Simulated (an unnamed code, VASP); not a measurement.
One calculation of SnO, two programs

```xyz
2
Lattice="0.0000 2.4214 2.4214 2.4214 0.0000 2.4214 2.4214 2.4214 0.0000" Properties=species:S:1:pos:R:3 pbc="T T T"
Sn    0.0000    0.0000    0.0000
O     2.4214    2.4214    2.4214
```

Alike in both runs: task single point; functional PBE; k mesh 9 × 9 × 9; no spin polarisation.

|  | VASP | unnamed code |
| --- | --- | --- |
| version | VASP 6.6.1 | unnamed code |
| potentials or method | VASP PAW PBE potentials, release 64 (Sn_d, O), cutoff 600 eV | PAW plane waves |
| occupations | methfessel-paxton of order 1, width 0.011 eV | cold, width 0.011 eV |
| valence electrons in the cell | 20 | 20 |

```tsv
	VASP	unnamed code	unnamed code less VASP
gap on the k mesh at the Fermi level (eV)	0.62	0.62	+0.002
pressure (GPa)	22.5	22.5	-0.02
```
